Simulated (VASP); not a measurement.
A run of VASP 6.6.1 is set up as follows.

Contents of POSCAR:

```
HgTe
1.0
    4.6554375016      0.0000000000      0.0000000000
   -2.3277187508      4.0317271421      0.0000000000
    0.0000000000      0.0000000000     10.4231886400
Hg Te
3 3
Direct
    0.3161415300      0.3161415300      0.0000000000
    0.0000000000      0.6838584700      0.6666666667
    0.6838584700      0.0000000000      0.3333333333
    0.4855709500      0.4855709500      0.5000000000
    0.0000000000      0.5144290500      0.1666666667
    0.5144290500      0.0000000000      0.8333333333
```

INCAR.step1

```
PREC = Accurate ; ENCUT = 550
ISMEAR = 0 ; SIGMA = 0.02
LREAL = F ; LASPH = T
NELM = 200 ; MAGMOM = 0 0 0 0 0 0 0 0 0 0 0 0 0 0 0 0 0 0
LSORBIT = T ; GGA_COMPAT = F
NBANDS = 70 ; GGA = PE
ALGO = Normal ; EDIFF = 1E-5
LWAVE = T ; LCHARG = F
LUSENCCL = F
```

INCAR.step2

```
PREC = Accurate ; ENCUT = 550
EDIFF = 1E-6 ; ISMEAR = 0
SIGMA = 0.02 ; LREAL = F
LASPH = T ; NELM = 200
ALGO = Normal ; ISIF = 2
LWAVE = F ; LCHARG = F
MAGMOM = 0 0 0 0 0 0 0 0 0 0 0 0 0 0 0 0 0 0 ; LORBIT = 11
LSORBIT = T ; GGA_COMPAT = F
LORBMOM = T ; METAGGA = R2SCAN
LMIXTAU = T ; NBANDS = 70
ISTART = 1 ; LUSENCCL = F
```

The input KPOINTS:

```
Automatic mesh
0
Gamma
  6 6 4
```

Potentials or basis: VASP PAW PBE potentials, release 64 (Hg, Te).

Run with:

```console
$ cat potpaw_PBE.64/Hg/POTCAR potpaw_PBE.64/Te/POTCAR > POTCAR
$ cp INCAR.step1 INCAR
$ mpirun -np 1 vasp_ncl > vasp.out
$ cp INCAR.step2 INCAR
$ mpirun -np 1 vasp_ncl > vasp.out
```

Q: Predict the pressure.

A: -0.2 GPa.

Q: Predict the net moment.

A: 0.00 μB per cell.

Q: What does it give for the largest force?

A: 0.024 eV/Å.

Forces on the atoms (eV/Å):
```
Hg  -0.002 -0.004  0.000
Hg  -0.002  0.004  0.000
Hg   0.004  0.000  0.000
Te   0.012  0.021  0.000
Te   0.012 -0.021  0.000
Te  -0.024  0.000  0.000
```

Caveat: the PAW data sets were made with another functional, which shifts forces and pressure a little.

Timing: the r2SCAN single point with spin-orbit coupling behind this (6 atoms in its input) needed 8.1 min of wall time on one NVIDIA H100 GPU, with one MPI rank of AMD EPYC 7R13 (Zen 3). The host was shared with other jobs.
